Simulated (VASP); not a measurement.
A run of VASP 6.6.1 is set up as follows.

The input INCAR:

```
ALGO = Normal
EDIFF = 1E-6
ENCUT = 520
GGA = PE
ISIF = 2
ISMEAR = 0
LASPH = T
LCHARG = F
LREAL = F
LWAVE = F
NBANDS = 12
NELM = 100
PREC = Accurate
SIGMA = 0.1
```

The input KPOINTS:

```
k-points
0
Gamma
  8 8 8
```

Contents of POSCAR:

```
LiF
1.0
    0.0000000000      2.0343030395      2.0343030395
    2.0343030395      0.0000000000      2.0343030395
    2.0343030395      2.0343030395      0.0000000000
Li F
1 1
Direct
    0.5000000000      0.5000000000      0.5000000000
    0.0000000000      0.0000000000      0.0000000000
```

Potentials or basis: VASP PAW PBE potentials, release 64 (Li_sv, F).

Launch:

```bash
$ cat potpaw_PBE.64/Li_sv/POTCAR potpaw_PBE.64/F/POTCAR > POTCAR
$ mpirun -np 1 vasp_std > vasp.out
```

Question: Estimate the band gap on the k mesh.

Answer: 8.83 eV.

 A k mesh can miss the band edges.

Run time: the PBE single point behind this (2 atoms in its input) took 11 s of wall time on one MPI rank of Intel Xeon Platinum 8259CL (Skylake/Cascade Lake). The host was shared with other jobs, which can slow a run.
